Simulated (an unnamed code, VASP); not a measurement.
## BaGaSiCl in VASP and in the unnamed code

```
CELL_PARAMETERS angstrom
5.61470 0.00000 0.00000
-2.80735 4.86247 0.00000
0.00000 0.00000 4.83624
ATOMIC_POSITIONS crystal
Ba 0.33333 0.66667 0.15245
Ga 0.00000 0.00000 0.45894
Si 0.00000 0.00000 0.94601
Cl 0.66667 0.33333 0.36141
```

Change from the starting cell: species swapped into the CaGaGeH type (P3m1, No. 156).

Alike in both runs: functional PBE; k mesh 4 × 4 × 3; occupations gaussian, width 0.15 eV; no spin polarisation.

The unnamed code relaxed the structure, and its values are those at the end. VASP's run is a single point on that final structure, the one shown.

|  | VASP | unnamed code |
| --- | --- | --- |
| version | VASP 6.6.1 | unnamed code |
| potentials or method | VASP PAW PBE potentials, release 64 (Ba_sv, Ga_d, Si, Cl) | scalar-relativistic, plane waves, PAW |
| plane-wave cutoff (eV) | 500 | 420 |
| valence electrons in the cell | 34 | 34 |

```csv
,VASP,unnamed code,unnamed code less VASP
gap on the k mesh at the Fermi level (eV),none,none,-
pressure (GPa),0.3,0.1,-0.22
rms of the force components (eV/Å),0.006,0.017,+0.0105
```

A gap of «none» marks a metal or a gap that the smearing closes.

The k mesh is coarse, so the values compare programs but aren't converged. Neither program's run includes spin-orbit coupling.

Run times:

- unnamed code: 90 s of wall time on 1 thread of an Arm Neoverse N1, started by `dft run input.yaml --threads 1 --pin off --max-ram 2560MiB --backend cpu --events-out ev --progress --plain --runs-dir out`.

Each time is that of a single run on a shared host, so it is rough. The unnamed code's time covers its whole relaxation, of 12 steps. The unnamed code was a development build.
